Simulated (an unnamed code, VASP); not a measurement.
## Two plane-wave programs on AlN

INCAR

```
SYSTEM = AlN
PREC = Accurate
ENCUT = 520
EDIFF = 1E-6
ISMEAR = 0
SIGMA = 0.05
LREAL = .FALSE.
LASPH = .TRUE.
NELM = 60
ALGO = Normal
ISIF = 2
LWAVE = .FALSE.
LCHARG = .FALSE.
NBANDS = 16
```

KPOINTS

```
Automatic mesh
0
G
  9 9 6
  0 0 0
```

File POSCAR:

```
AlN
1.0
    3.3305662437      0.0000000000      0.0000000000
   -1.6652831218      2.8843549760      0.0000000000
    0.0000000000      0.0000000000      4.1691689022
Al N
2 2
Direct
    0.3333333333      0.6666666667      0.7500000000
    0.6666666667      0.3333333333      0.2500000000
    0.3333333333      0.6666666667      0.2500000000
    0.6666666667      0.3333333333      0.7500000000
```

Input for the unnamed code:

```yaml
crystal:
  lattice:
    - [3.3305662437, 0.0, 0.0]
    - [-1.6652831218, 2.884354976, 0.0]
    - [0.0, 0.0, 4.1691689022]
  atoms:
    - { symbol: Al, position: [0.3333333333, 0.6666666667, 0.75] }
    - { symbol: Al, position: [0.6666666667, 0.3333333333, 0.25] }
    - { symbol: "N", position: [0.3333333333, 0.6666666667, 0.25] }
    - { symbol: "N", position: [0.6666666667, 0.3333333333, 0.75] }
basis:
  ecutwfc: 520.0
kpoints:
  mp_grid: { grid: [9, 9, 6] }
hamiltonian:
  xc: lda
  pseudopotentials: { kind: paw, paw: { folder: soft_1 } }
scf:
  occupations: { method: gaussian, width: 0.05 }
output:
  forces: true
  stress: true
  eigenvalues: true
```

Change from the starting cell: mode 4 frozen in at +0.000 Å, equal normal strain along x, y and z +0.0167.

Alike in both runs: task single point; functional LDA; k mesh 9 × 9 × 6; occupations gaussian, width 0.05 eV; no spin polarisation.

|  | VASP | unnamed code |
| --- | --- | --- |
| version | VASP 6.6.1 | unnamed code |
| potentials or method | VASP PAW LDA potentials, release 64 (Al, N), cutoff 520 eV | scalar-relativistic, plane waves, PAW |
| valence electrons in the cell | 16 | 16 |

|  | VASP | unnamed code | unnamed code less VASP |
| --- | --- | --- | --- |
| gap on the k mesh at the Fermi level (eV) | 3.26 | 3.25 | -0.008 |
| least direct gap on the mesh (eV) | 3.26 | 3.25 | -0.008 |
| pressure (GPa) | -9.8 | -10.2 | -0.47 |
| traceless stress, the component that is largest in VASP (GPa) | 0.94 | 1.08 | +0.139 |

LDA's correlation is that of Perdew and Zunger in VASP and of Perdew and Wang (1992) in the unnamed code.

Time and hardware:

|  | unnamed code | VASP |
| --- | --- | --- |
| wall time | 0.72 s | not given |
| run on | 1 thread | 1 core |
| processor | AMD EPYC 9R45 (Zen 5) | Intel Xeon 6975P-C (Granite Rapids) |
| launch command | `dft run input.yaml --threads 1 --pin off --max-ram 2048MiB --backend cpu --events-out ev --progress --plain --runs-dir out` | `mpirun -np 1 vasp_std > vasp.out` |

Each run was timed once on a host shared with other jobs, which can slow it. A run may also have computed things that aren't shown. The unnamed code was a development build.
